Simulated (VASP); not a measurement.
# Ni (Fm-3m) in VASP: single point with PBE

Aim: the single point of Ni with PBE.

Program: VASP 6.6.1. These are calculated values, not measurements. Logs are shortened: lines on timing, memory, paths and dates and some standing lists are left out, and cuts for length are marked.

## (1) The cell of the first run

It takes space group Fm-3m (No. 225, cubic). The conventional cell has a = 3.512 Å, b = 3.512 Å, c = 3.512 Å, α = 90.00°, β = 90.00°, γ = 90.00°. Ni (site symmetry m-3m) has 12 Ni at 2.48 Å within 3.3 Å.

## (2) Single point, PBE (10.83 Å³/atom)

File POSCAR:

```
Ni
1.0
    0.0000000000      1.7560872397      1.7560872397
    1.7560872397      0.0000000000      1.7560872397
    1.7560872397      1.7560872397      0.0000000000
Ni
1
Direct
    0.0000000000      0.0000000000      0.0000000000
```

File INCAR.step1:

```
SYSTEM = Ni
  ALGO = Normal
  EDIFF = 1E-6
  ENCUT = 520
  GGA = PE
  ISIF = 2
  ISMEAR = -1
  LASPH = .TRUE.
  LCHARG = .TRUE.
  LMAXMIX = 4
  LREAL = .FALSE.
  LWAVE = .FALSE.
  NBANDS = 11
  NELM = 80
  PREC = Accurate
  SIGMA = 0.05
```

File KPOINTS.step1:

```
k-points
0
G
  21 21 21
  0 0 0
```

File INCAR.step2:

```
SYSTEM = Ni
  ALGO = Normal
  EDIFF = 1E-6
  ENCUT = 520
  GGA = PE
  ICHARG = 11
  ISIF = 2
  ISMEAR = -5
  LASPH = .TRUE.
  LCHARG = .FALSE.
  LMAXMIX = 4
  LORBIT = 10
  LREAL = .FALSE.
  LWAVE = .FALSE.
  NBANDS = 11
  NEDOS = 2001
  NELM = 80
  PREC = Accurate
  SIGMA = 0.05
```

File KPOINTS.step2:

```
k-points
0
G
  32 32 32
  0 0 0
```

Potentials or basis: VASP PAW PBE potentials, release 64 (Ni).

The run is started by

```sh
$ cat potpaw_PBE.64/Ni/POTCAR > POTCAR
$ cp INCAR.step1 INCAR
$ cp KPOINTS.step1 KPOINTS
$ mpirun -np 1 vasp_std > vasp.out
$ cp INCAR.step2 INCAR
$ cp KPOINTS.step2 KPOINTS
$ mpirun -np 1 vasp_std > vasp.out
```

OUTCAR:

```text
SYSTEM = Ni
   EDIFF = 1E-6
   ENCUT = 520
   GGA = PE
   ICHARG = 11
   ISIF = 2
   ISMEAR = -5
   LASPH = .TRUE.
   LORBIT = 10
   LREAL = .FALSE.
   NELM = 80
   PREC = Accurate

 ion  position               nearest neighbor table
   1  0.000  0.000  0.000-

  LATTYP: Found a face centered cubic cell.
 ALAT       =     3.5121744794

  Lattice vectors:

 A1 = (   0.0000000000,   1.7560872397,   1.7560872397)
 A2 = (   1.7560872397,   0.0000000000,   1.7560872397)
 A3 = (   1.7560872397,   1.7560872397,   0.0000000000)

Analysis of symmetry for initial positions (statically):
=====================================================================
 Subroutine PRICEL returns:
 Original cell was already a primitive cell.

 Routine SETGRP: Setting up the symmetry group for a
 face centered cubic supercell.

 Subroutine GETGRP returns: Found 48 space group operations
 (whereof 48 operations were pure point group operations)
 out of a pool of 48 trial point group operations.

The static configuration has the point symmetry O_h .

Analysis of symmetry for dynamics (positions and initial velocities):
=====================================================================
 Subroutine PRICEL returns:
 Original cell was already a primitive cell.

 Routine SETGRP: Setting up the symmetry group for a
 face centered cubic supercell.

 Subroutine GETGRP returns: Found 48 space group operations
 (whereof 48 operations were pure point group operations)
 out of a pool of 48 trial point group operations.

The dynamic configuration has the point symmetry O_h .

 Subroutine INISYM returns: Found 48 space group operations
 (whereof 48 operations are pure point group operations),
 and found     1 'primitive' translations

----------------------------------------------------------------------------------------

                                     Primitive cell

  volume of cell :      10.8310

  direct lattice vectors                    reciprocal lattice vectors
     0.000000000  1.756087240  1.756087240    -0.284723896  0.284723896  0.284723896
     1.756087240  0.000000000  1.756087240     0.284723896 -0.284723896  0.284723896
     1.756087240  1.756087240  0.000000000     0.284723896  0.284723896 -0.284723896

  length of vectors
     2.483482391  2.483482391  2.483482391     0.493156253  0.493156253  0.493156253

  position of ions in fractional coordinates (direct lattice)
     0.000000000  0.000000000  0.000000000

  ion indices of the primitive-cell ions
   primitive index   ion index
                 1           1

----------------------------------------------------------------------------------------

 KPOINTS: k-points

Automatic generation of k-mesh.
 Grid dimensions read from file:
 generate k-points for:   32   32   32

 Generating k-lattice:

  Cartesian coordinates                     Fractional coordinates (reciprocal lattice)
    -0.008897622  0.008897622  0.008897622     0.031250000  0.000000000  0.000000000
     0.008897622 -0.008897622  0.008897622     0.000000000  0.031250000  0.000000000
     0.008897622  0.008897622 -0.008897622     0.000000000  0.000000000  0.031250000

  Length of vectors
     0.015411133  0.015411133  0.015411133

  Shift w.r.t. Gamma in fractional coordinates (k-lattice)
     0.000000000  0.000000000  0.000000000

 TETIRR: Found   4342 inequivalent tetrahedra from   196608

 Subroutine IBZKPT returns following result:
 ===========================================

 Found    897 irreducible k-points:

 Following reciprocal coordinates:
            Coordinates               Weight
  0.000000  0.000000  0.000000      1.000000
  0.031250  0.000000  0.000000      8.000000
  0.062500  0.000000  0.000000      8.000000
  0.093750  0.000000  0.000000      8.000000
  0.125000  0.000000  0.000000      8.000000
  0.156250  0.000000  0.000000      8.000000
[... 16 lines left out ...]
  0.187500  0.031250  0.000000     24.000000
  0.218750  0.031250  0.000000     24.000000
 [... further k-points ...]
   k-points           NKPTS =    897   k-points in BZ     NKDIM =    897   number of bands    NBANDS=     11
   number of dos      NEDOS =   2001   number of ions     NIONS =      1
   total plane-waves  NPLWV =   5832
   dimension x,y,z NGX =    18 NGY =   18 NGZ =   18
   dimension x,y,z NGXF=    36 NGYF=   36 NGZF=   36
   ions per type =               1
   NGX,Y,Z   is equivalent  to a cutoff of  12.05, 12.05, 12.05 a.u.
   NGXF,Y,Z  is equivalent  to a cutoff of  24.10, 24.10, 24.10 a.u.
 SYSTEM =  Ni
   PREC   = accura    normal or accurate (medium, high low for compatibility)
   ISTART =      0    job   : 0-new  1-cont  2-samecut
   ICHARG =     11    charge: 1-file 2-atom 10-const
   ISPIN  =      1    spin polarized calculation?
   LNONCOLLINEAR =      F non collinear calculations
   LSORBIT =      F    spin-orbit coupling
   LASPH  =      T    aspherical Exc in radial PAW
   ENCUT  =  520.0 eV  38.22 Ry    6.18 a.u.   4.62  4.62  4.62*2*pi/ulx,y,z
   NELM   =     80;   NELMIN=  2; NELMDL=  0     # of ELM steps
   EDIFF  = 0.1E-05   stopping-criterion for ELM
   LREAL  =      F    real-space projection
   EDIFFG = 0.1E-04   stopping-criterion for IOM
   NSW    =      0    number of steps for IOM
   IBRION =     -1    ionic relax: 0-MD 1-quasi-New 2-CG
   NFREE  =      0    steps in history (QN), initial steepest desc. (CG)
   ISIF   =      2    stress and relaxation
   ISYM   =      2    0-nonsym 1-usesym 2-fastsym
   POTIM  = 0.5000    time-step for ionic-motion
   TEBEG  =    0.0;   TEEND  =   0.0 temperature during run
   PSTRESS=    0.0 pullay stress
   NELECT =      10.0000    total number of electrons
   NUPDOWN=      -1.0000    fix difference up-down
   EMIN   =  10.00;   EMAX   =-10.00  energy-range for DOS
   EFERMI =   0.00;   METHOD = LEGACY
   ISMEAR =    -5;   SIGMA  =   0.05  broadening in eV -4-tet -1-fermi 0-gaus
   EFERMI_NEDOS =   21; number of points for ismear=-14 and -15
   IALGO  =     38    algorithm
   IMIX   =      4    mixing-type and parameters
     AMIX     =   0.40;   BMIX     =  1.00
     AMIX_MAG =   1.60;   BMIX_MAG =  1.00
  volume/ion in A,a.u.               =      10.83        73.09
  Fermi-wavevector in a.u.,A,eV,Ry     =   1.594112  3.012434 34.575017  2.541192
  Thomas-Fermi vector in A             =   2.692237
   LORBIT       =     10    0 simple, 1 ext, 2 COOP (PROOUT), +10 PAW based schemes
   GGA     = PE    functional components
   LHFCALC =     F    Hartree Fock is set to
   AEXX    =    0.0000 exact exchange contribution
   IVDW    =     0    specifies the selected vdW correction
   LEPSILON=     F    determine dielectric tensor
   LRPA    =     F    only Hartree local field effects (RPA)
 non-spin polarized calculation
 Fermi weights with tetrahedron method with Bloechl corrections
  energy-cutoff  :      520.00
  volume of cell :       10.83
 maximum number of plane-waves:       303

 number of electron      10.0000013 magnetization

 Free energy of the ion-electron system (eV)
  ---------------------------------------------------
  ext. energy  EPLUGINS =         0.00000000
  ---------------------------------------------------
  free energy    TOTEN  =        -5.41175557 eV

  energy without entropy =       -5.41175557  energy(sigma->0) =       -5.41175557

 E-fermi :   9.2384     XC(G=0): -13.2801

 val. band max:        9.2420410350   @ k =   0.4375   0.1562   0.0000
 cond. band min:       9.1823185379   @ k =   0.4375   0.0000   0.0000
 fundamental gap:     -0.0597224971
 Fermi energy:         9.2383776875

 k-point     1 :       0.0000    0.0000    0.0000
  band No.  band energies     occupation
      1       0.3811      2.00000
      2       7.3944      2.00000
      3       7.3944      2.00000
      4       7.3944      2.00000
      5       8.4983      2.00000
      6       8.4983      2.00000
      7      33.1203      0.00000
      8      37.0890      0.00000
      9      37.0890      0.00000
     10      37.0890      0.00000
     11      40.1080      0.00000

 k-point     2 :       0.0312    0.0000    0.0000
  band No.  band energies     occupation
      1       0.4196      2.00000
      2       7.3836      2.00000
      3       7.4034      2.00000
      4       7.4034      2.00000
      5       8.4943      2.00000
      6       8.4943      2.00000
      7      33.0272      0.00000
      8      36.4118      0.00000
      9      36.9907      0.00000
     10      36.9907      0.00000
     11      40.2511      0.00000

 k-point     3 :       0.0625    0.0000    0.0000
  band No.  band energies     occupation
      1       0.5346      2.00000
      2       7.3521      2.00000
      3       7.4294      2.00000
      4       7.4294      2.00000
      5       8.4832      2.00000
      6       8.4832      2.00000
      7      32.6384      0.00000
      8      35.2941      0.00000
      9      36.7425      0.00000
     10      36.7425      0.00000
     11      40.6251      0.00000

 k-point     4 :       0.0938    0.0000    0.0000
  band No.  band energies     occupation
      1       0.7246      2.00000
      2       7.3027      2.00000
      3       7.4689      2.00000
      4       7.4689      2.00000
      5       8.4685      2.00000
      6       8.4685      2.00000
      7      31.7061      0.00000
      8      34.5407      0.00000
      9      36.4251      0.00000
     10      36.4251      0.00000
     11      41.1766      0.00000
[... 239 lines left out ...]
 k-point    22 :       0.1562    0.0312    0.0000
  band No.  band energies     occupation
      1       1.2327      2.00000
      2       7.1767      2.00000
      3       7.5569      2.00000
      4       7.5616      2.00000
      5       8.3911      2.00000
      6       8.5092      2.00000
      7      29.3041      0.00000
      8      33.7750      0.00000
      9      34.9100      0.00000
     10      36.9877      0.00000
     11      40.1249      0.00000

 k-point    23 :       0.1875    0.0312    0.0000
  band No.  band energies     occupation
      1       1.6044      2.00000
      2       7.1068      2.00000
      3       7.5954      2.00000
      4       7.5992      2.00000
      5       8.3945      2.00000
      6       8.5299      2.00000
      7      27.7040      0.00000
      8      33.5430      0.00000
      9      34.5634      0.00000
     10      36.8564      0.00000
     11      39.9540      0.00000

 k-point    24 :       0.2188    0.0312    0.0000
  band No.  band energies     occupation
      1       2.0317      2.00000
      2       7.0448      2.00000
      3       7.6132      2.00000
      4       7.6190      2.00000
      5       8.4293      2.00000
      6       8.5738      2.00000
      7      26.1012      0.00000
      8      33.3043      0.00000
      9      34.2604      0.00000
     10      36.6614      0.00000
     11      39.7157      0.00000

 [... further k-points ...]
[... 5 lines left out ...]
  --------------------------------------------------------------------------------------
  -------------------------------------------------------------------------------------
  Total       -0.0784844     -0.0784844     -0.0784844     -0.0000000     -0.0000000     -0.0000000
  in kB      -11.6098254    -11.6098254    -11.6098254     -0.0000000     -0.0000000     -0.0000000
  external PRESSURE =     -11.6098254 kB  Pullay stress =       0.0000000 kB

 VOLUME and BASIS-vectors are now :
 -----------------------------------------------------------------------------
  energy-cutoff  :      520.00
  volume of cell :       10.83
      direct lattice vectors                 reciprocal lattice vectors
     0.000000000  1.756087240  1.756087240    -0.284723896  0.284723896  0.284723896
     1.756087240  0.000000000  1.756087240     0.284723896 -0.284723896  0.284723896
     1.756087240  1.756087240  0.000000000     0.284723896  0.284723896 -0.284723896

 POSITION                                       TOTAL-FORCE (eV/Angst)
 -----------------------------------------------------------------------------------
      0.00000      0.00000      0.00000         0.000000     -0.000000      0.000000
 -----------------------------------------------------------------------------------
    total drift:                                0.000000     -0.000000      0.000000

  FREE ENERGIE OF THE ION-ELECTRON SYSTEM (eV)
  ---------------------------------------------------
  free  energy   TOTEN  =        -5.4117555739 eV

  energy  without entropy=       -5.4117555739  energy(sigma->0) =       -5.41175557

 total charge

# of ion       s       p       d       tot
------------------------------------------
    1        0.496   0.496   8.328   9.320
```

Wall time 73 s (1 thread of AMD EPYC 7R43 (Zen 3), shared host); peak memory 0.18 GiB.

What came out:

| Property | Result |
| --- | --- |
| Valence electrons inside the program's atomic spheres | Ni 9.32 |

Caveat: the run has no spin polarisation; tetrahedron occupations give inexact forces and stress in metals. Spin polarisation is off, so any magnetic state and its effect on volume and gap are missing.
